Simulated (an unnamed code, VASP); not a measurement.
**Two plane-wave programs on TePb**

File POSCAR:

```
TePb
1.0
    0.0000000000      3.4312286796      3.2483639977
    3.4312286796      0.0000000000      3.2483639977
    3.4312286796      3.4312286796      0.0000000000
Pb Te
1 1
Direct
    0.0000000000      0.0000000000      0.0000000000
    0.5000000000      0.5000000000      0.5000000000
```

INCAR.step1

```
SYSTEM = TePb
PREC = Accurate ; ENCUT = 520
ISMEAR = 0 ; SIGMA = 0.01
LREAL = .FALSE. ; LASPH = .TRUE.
NELM = 60 ; NBANDS = 17
GGA = PE ; ALGO = Normal
EDIFF = 1E-4 ; LWAVE = .TRUE.
LCHARG = .FALSE.
```

File INCAR.step2:

```
SYSTEM = TePb
PREC = Accurate ; ENCUT = 520
EDIFF = 1E-7 ; ISMEAR = 0
SIGMA = 0.01 ; LREAL = .FALSE.
LASPH = .TRUE. ; NELM = 60
ALGO = Normal ; ISIF = 2
LWAVE = .FALSE. ; LCHARG = .FALSE.
METAGGA = R2SCAN ; LMIXTAU = .TRUE.
NBANDS = 17 ; ISTART = 1
```

KPOINTS

```
Automatic mesh
0
G
  8 8 8
  0 0 0
```

Input for the unnamed code:

```yaml
crystal:
  lattice:
    - [0.0, 3.4312286796, 3.2483639977]
    - [3.4312286796, 0.0, 3.2483639977]
    - [3.4312286796, 3.4312286796, 0.0]
  atoms:
    - { symbol: Pb, position: [0.0, 0.0, 0.0] }
    - { symbol: Te, position: [0.5, 0.5, 0.5] }
kpoints:
  mp_grid: { grid: [8, 8, 8] }
  band_path:
    path:
      - [0.0, 0.0, 0.0]
      - [0.5, 0.0, 0.5]
      - [0.625, 0.25, 0.625]
      - [0.375, 0.375, 0.75]
      - [0.5, 0.5, 0.5]
      - [0.5, 0.25, 0.75]
      - [0.0, 0.0, 0.5]
    npoints: 1
hamiltonian:
  xc: r2scan
scf:
  occupations: { method: fixed }
  n_extra_bands: 4
output:
  forces: true
  stress: true
  eigenvalues: true
```

Change from the starting cell: epitaxial_xy strain +5.0%.

Alike in both runs: task single point; functional r2SCAN; k mesh 8 × 8 × 8; no spin polarisation.

```csv
,VASP,unnamed code
version,VASP 6.6.1,unnamed code
potentials or method,"VASP PAW PBE potentials, release 64 (Pb_d, Te)","plane waves, PAW"
plane-wave cutoff (eV),520,500
occupations,"gaussian, width 0.01 eV",fixed
valence electrons in the cell,20,30
```

VASP gave:

| Quantity | Value |
| --- | --- |
| gap on the k mesh at the Fermi level (eV) | 1.12 |
| pressure (GPa) | -2.9 |
| traceless stress, the component that is largest in VASP (GPa) | 2.84 |

**Question.** What did the unnamed code give for the same quantities?

**Answer.** gap on the k mesh at the Fermi level (eV): 1.11; pressure (GPa): -2.8; traceless stress, the component that is largest in VASP (GPa): 2.83.

VASP's potentials were made for PBE, not for r2SCAN. VASP's potentials hold 20 valence electrons a cell and the unnamed code's 30, so a difference there can come from the potentials and not from the codes.

Neither program's run includes spin-orbit coupling.

Run times:

|  | unnamed code | VASP |
| --- | --- | --- |
| wall time | 7.1 s | not given |
| run on | 2 threads | 1 core |
| processor | not recorded | Intel Xeon 8259CL |
| launch command | `dft run input.yaml --threads 2 --pin off --max-ram 2211MiB --backend cpu --events-out ev --progress --plain --runs-dir out` | `mpirun -np 1 vasp_std > vasp.out` |

Each time is that of a single run on a shared host, so it is rough. A time includes anything else that the run computed. The unnamed code was a development build.
